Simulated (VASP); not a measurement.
Write the native input for VASP 6.6.1 that does the following.

```
Task                   : single point
Functional             : PBE
Potentials or basis    : VASP PAW PBE potentials, release 64 (C)
Cutoff                 : 600 eV
k mesh                 : 17 × 17 × 9
Occupations            : fermi-dirac, width 0.03 eV
Spin                   : no spin polarisation
Dipole correction      : no
Further INCAR settings : ALGO = Normal; EDIFF = 1e-06; NBANDS = 11
```

The structure of C lies in POSCAR:

```
C
1.0
    2.1302003983      0.0000000000      0.0000000000
   -1.0651001991      1.8448076601      0.0000000000
    0.0000000000      0.0000000000      3.5414822596
C
2
Direct
    0.3333333333      0.6666666667      0.2500000000
    0.6666666667      0.3333333333      0.7500000000
```

The input as run:

INCAR

```
SYSTEM = C
PREC = Accurate ; ENCUT = 600
EDIFF = 1E-6 ; ISMEAR = -1
SIGMA = 0.03 ; LREAL = .FALSE.
LASPH = .TRUE. ; NELM = 120
ALGO = Normal ; ISIF = 2
LWAVE = .FALSE. ; LCHARG = .FALSE.
GGA = PE ; NBANDS = 11
GGA_COMPAT = .FALSE.
```

KPOINTS

```
regular mesh
0
G
  17 17 9
  0 0 0
```

Potentials or basis: VASP PAW PBE potentials, release 64 (C).

Launch:

```sh
$ cat potpaw_PBE.64/C/POTCAR > POTCAR
$ mpirun -np 1 vasp_std > vasp.out
```

It gave:

* Pressure: -0.1 GPa
* Band gap on the k mesh: zero (bands 4 and 5 overlap by 10.76 eV)

It took 27 s on 1 thread of Intel(R) Xeon(R) Processor (Emerald Rapids), on a shared host, peak memory 0.13 GiB.
